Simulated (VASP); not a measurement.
# Al (Fm-3m) in VASP: single point with LDA

Aim: the single point of Al with LDA.

All numbers are computed with VASP 6.6.1; they aren't measurements. Logs are shortened: lines on timing, memory, paths and dates and some standing lists are left out, and cuts for length are marked.

## (1) The cell of the first run

The structure is cubic, space group Fm-3m (No. 225). The conventional cell has a = 3.984 Å, b = 3.984 Å, c = 3.984 Å, α = 90.00°, β = 90.00°, γ = 90.00°. Al (site symmetry m-3m) has 12 Al at 2.82 Å within 3.7 Å.

## (2) Single point, LDA

INCAR

```
SYSTEM = Al
  PREC = Accurate
  ENCUT = 500
  EDIFF = 1E-6
  ISMEAR = -1
  SIGMA = 0.05
  LREAL = .FALSE.
  LASPH = .TRUE.
  NELM = 120
  ALGO = Normal
  ISIF = 2
  LWAVE = .FALSE.
  LCHARG = .FALSE.
  GGA = CA
  NBANDS = 8
  GGA_COMPAT = .FALSE.
```

KPOINTS

```
regular mesh
0
G
  22 22 22
  0 0 0
```

POSCAR

```
Al
1.0
    0.0000000000      1.9920119614      1.9920119614
    1.9920119614      0.0000000000      1.9920119614
    1.9920119614      1.9920119614      0.0000000000
Al
1
Direct
    0.0000000000      0.0000000000      0.0000000000
```

Potentials or basis: VASP PAW LDA potentials, release 64 (Al).

The run is started by

```sh
$ cat potpaw_LDA.64/Al/POTCAR > POTCAR
$ mpirun -np 1 vasp_std > vasp.out
```

OUTCAR:

```text
SYSTEM = Al
   PREC = Accurate
   ENCUT = 500
   EDIFF = 1E-6
   ISMEAR = -1
   LREAL = .FALSE.
   LASPH = .TRUE.
   NELM = 120
   ISIF = 2
   GGA = CA

 ion  position               nearest neighbor table
   1  0.000  0.000  0.000-

  LATTYP: Found a face centered cubic cell.
 ALAT       =     3.9840239228

  Lattice vectors:

 A1 = (   0.0000000000,   1.9920119614,   1.9920119614)
 A2 = (   1.9920119614,   0.0000000000,   1.9920119614)
 A3 = (   1.9920119614,   1.9920119614,   0.0000000000)

Analysis of symmetry for initial positions (statically):
=====================================================================
 Subroutine PRICEL returns:
 Original cell was already a primitive cell.

 Routine SETGRP: Setting up the symmetry group for a
 face centered cubic supercell.

 Subroutine GETGRP returns: Found 48 space group operations
 (whereof 48 operations were pure point group operations)
 out of a pool of 48 trial point group operations.

The static configuration has the point symmetry O_h .

Analysis of symmetry for dynamics (positions and initial velocities):
=====================================================================
 Subroutine PRICEL returns:
 Original cell was already a primitive cell.

 Routine SETGRP: Setting up the symmetry group for a
 face centered cubic supercell.

 Subroutine GETGRP returns: Found 48 space group operations
 (whereof 48 operations were pure point group operations)
 out of a pool of 48 trial point group operations.

The dynamic configuration has the point symmetry O_h .

 Subroutine INISYM returns: Found 48 space group operations
 (whereof 48 operations are pure point group operations),
 and found     1 'primitive' translations

----------------------------------------------------------------------------------------

                                     Primitive cell

  volume of cell :      15.8091

  direct lattice vectors                    reciprocal lattice vectors
     0.000000000  1.992011961  1.992011961    -0.251002509  0.251002509  0.251002509
     1.992011961  0.000000000  1.992011961     0.251002509 -0.251002509  0.251002509
     1.992011961  1.992011961  0.000000000     0.251002509  0.251002509 -0.251002509

  length of vectors
     2.817130332  2.817130332  2.817130332     0.434749098  0.434749098  0.434749098

  position of ions in fractional coordinates (direct lattice)
     0.000000000  0.000000000  0.000000000

[... 75 lines left out ...]
   EDIFF  = 0.1E-05   stopping-criterion for ELM
   LREAL  =      F    real-space projection
   EDIFFG = 0.1E-04   stopping-criterion for IOM
   NSW    =      0    number of steps for IOM
   IBRION =     -1    ionic relax: 0-MD 1-quasi-New 2-CG
   NFREE  =      0    steps in history (QN), initial steepest desc. (CG)
   ISIF   =      2    stress and relaxation
   ISYM   =      2    0-nonsym 1-usesym 2-fastsym
   POTIM  = 0.5000    time-step for ionic-motion
   TEBEG  =    0.0;   TEEND  =   0.0 temperature during run
   PSTRESS=    0.0 pullay stress
   NELECT =       3.0000    total number of electrons
   NUPDOWN=      -1.0000    fix difference up-down
   EMIN   =  10.00;   EMAX   =-10.00  energy-range for DOS
   EFERMI =   0.00;   METHOD = LEGACY
   ISMEAR =    -1;   SIGMA  =   0.05  broadening in eV -4-tet -1-fermi 0-gaus
   EFERMI_NEDOS =   21; number of points for ismear=-14 and -15
   IALGO  =     38    algorithm
   IMIX   =      4    mixing-type and parameters
     AMIX     =   0.40;   BMIX     =  1.00
     AMIX_MAG =   1.60;   BMIX_MAG =  1.00
  volume/ion in A,a.u.               =      15.81       106.68
  Fermi-wavevector in a.u.,A,eV,Ry     =   0.940762  1.777783 12.041618  0.885034
  Thomas-Fermi vector in A             =   2.068206
   LORBIT       =      0    0 simple, 1 ext, 2 COOP (PROOUT), +10 PAW based schemes
   GGA     = CA    functional components
   LHFCALC =     F    Hartree Fock is set to
   AEXX    =    0.0000 exact exchange contribution
   IVDW    =     0    specifies the selected vdW correction
   LEPSILON=     F    determine dielectric tensor
   LRPA    =     F    only Hartree local field effects (RPA)
 non-spin polarized calculation
  energy-cutoff  :      500.00
  volume of cell :       15.81
 maximum number of plane-waves:       415
 NGX is ok and might be reduce to    24

 number of electron       3.0000000 magnetization

 Free energy of the ion-electron system (eV)
  ---------------------------------------------------
  ext. energy  EPLUGINS =         0.00000000
  ---------------------------------------------------
  free energy    TOTEN  =        -4.19471973 eV

  energy without entropy =       -4.19187289  energy(sigma->0) =       -4.19329631

 E-fermi :   8.2159     XC(G=0): -10.5028

 val. band max:        8.1896298615   @ k =   0.5000   0.2727   0.0455
 cond. band min:       8.2218483359   @ k =  -0.3636   0.4091   0.0909
 fundamental gap:      0.0322184744
 Fermi energy:         8.2158818818

 k-point     1 :       0.0000    0.0000    0.0000
  band No.  band energies     occupation
      1      -3.1555      2.00000
      2      21.0471      0.00000
      3      21.0471      0.00000
      4      21.0471      0.00000
      5      22.7000      0.00000
      6      22.7000      0.00000
      7      22.7000      0.00000
      8      25.1688      0.00000
[... 243 lines left out ...]
 k-point    24 :      -0.4545    0.0455    0.0000
  band No.  band energies     occupation
      1       2.9092      2.00000
      2       4.5439      2.00000
      3      18.3471      0.00000
      4      19.2484      0.00000
      5      20.5799      0.00000
      6      20.6942      0.00000
      7      24.0353      0.00000
      8      24.7820      0.00000

 [... further k-points ...]

------------------------ aborting loop because EDIFF is reached ----------------------------------------

  FORCE on cell =-STRESS in cart. coord.  units (eV):
  Direction    XX          YY          ZZ          XY          YZ          ZX
  --------------------------------------------------------------------------------------
  -------------------------------------------------------------------------------------
  Total        0.0072694      0.0072694      0.0072694     -0.0000000      0.0000000      0.0000000
  in kB        0.7367238      0.7367238      0.7367238     -0.0000000      0.0000000      0.0000000
  external PRESSURE =       0.7367238 kB  Pullay stress =       0.0000000 kB

 VOLUME and BASIS-vectors are now :
 -----------------------------------------------------------------------------
  energy-cutoff  :      500.00
  volume of cell :       15.81
      direct lattice vectors                 reciprocal lattice vectors
     0.000000000  1.992011961  1.992011961    -0.251002509  0.251002509  0.251002509
     1.992011961  0.000000000  1.992011961     0.251002509 -0.251002509  0.251002509
     1.992011961  1.992011961  0.000000000     0.251002509  0.251002509 -0.251002509

 POSITION                                       TOTAL-FORCE (eV/Angst)
 -----------------------------------------------------------------------------------
      0.00000      0.00000      0.00000         0.000000      0.000000     -0.000000
 -----------------------------------------------------------------------------------
    total drift:                               -0.000000     -0.000000     -0.000000

  FREE ENERGIE OF THE ION-ELECTRON SYSTEM (eV)
  ---------------------------------------------------
  free  energy   TOTEN  =        -4.1947197260 eV

  energy  without entropy=       -4.1918728865  energy(sigma->0) =       -4.19329631
```

OSZICAR:

```text
N       E                     dE             d eps       ncg     rms          rms(c)
DAV:   1    -0.274230642051E+01   -0.27423E+01   -0.90481E+02  5344   0.204E+02
DAV:   2    -0.421763632404E+01   -0.14753E+01   -0.14211E+01  7288   0.193E+01
DAV:   3    -0.422444871062E+01   -0.68124E-02   -0.68081E-02  6776   0.144E+00
DAV:   4    -0.422446008490E+01   -0.11374E-04   -0.11375E-04  8168   0.528E-02
DAV:   5    -0.422446010077E+01   -0.15876E-07   -0.15468E-07  6872   0.104E-03    0.144E+00
DAV:   6    -0.420643190365E+01    0.18028E-01   -0.23556E-03  6920   0.193E-01    0.809E-01
DAV:   7    -0.419474430905E+01    0.11688E-01   -0.59146E-03  6808   0.301E-01    0.168E-01
DAV:   8    -0.419471994042E+01    0.24369E-04   -0.18306E-05  7696   0.273E-02    0.147E-02
DAV:   9    -0.419471972596E+01    0.21446E-06   -0.12776E-07  7112   0.175E-03
   1 F= -.41947197E+01 E0= -.41932963E+01  d E =-.284684E-02
```

It took 19 s on 1 thread of Intel Xeon 8481C, shared host; peak memory 0.14 GiB.

Results:

```
Free energy            : -4.1947 eV
Pressure               : 0.1 GPa
Band gap on the k mesh : zero (an odd number of electrons rules out a gap without spin polarisation)
```

The gap in the log of VASP goes by the Fermi energy; the results here count the filled bands.